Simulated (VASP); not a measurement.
Sr, 1 atom in the cell. The structure is cubic, space group Fm-3m (No. 225). The conventional cell has a = 6.067 Å, b = 6.067 Å, c = 6.067 Å, α = 90.00°, β = 90.00°, γ = 90.00°. Within 5.6 Å of Sr (site symmetry m-3m) lie 12 Sr at 4.29 Å. 

| Quantity | Value |
| --- | --- |
| Program | VASP 6.6.1 |
| Task | single point |
| Functional | LDA |
| Potentials or basis | VASP PAW LDA potentials, release 64 (Sr_sv) |
| Cutoff | 500 eV |
| k mesh | 6 × 6 × 6 |
| Occupations | gaussian, width 0.1 eV |
| Spin | no spin polarisation |
| Dipole correction | no |
| Further INCAR settings | ALGO = Normal; EDIFF = 1e-06; NBANDS = 11 |

Potentials or basis: VASP PAW LDA potentials, release 64 (Sr_sv).

Command:

```bash
$ cat potpaw_LDA.64/Sr_sv/POTCAR > POTCAR
$ mpirun -np 1 vasp_std > vasp.out
```

Hardware: 1 thread of Intel(R) Xeon(R) Processor (Emerald Rapids), with other jobs on the host.

Problem. Estimate the wall time of this run.

Solution. It took 3.5 s on 1 thread of Intel(R) Xeon(R) Processor (Emerald Rapids), with other jobs on the host, peak memory 0.15 GiB. Counts: scf iterations 11, k points 16.
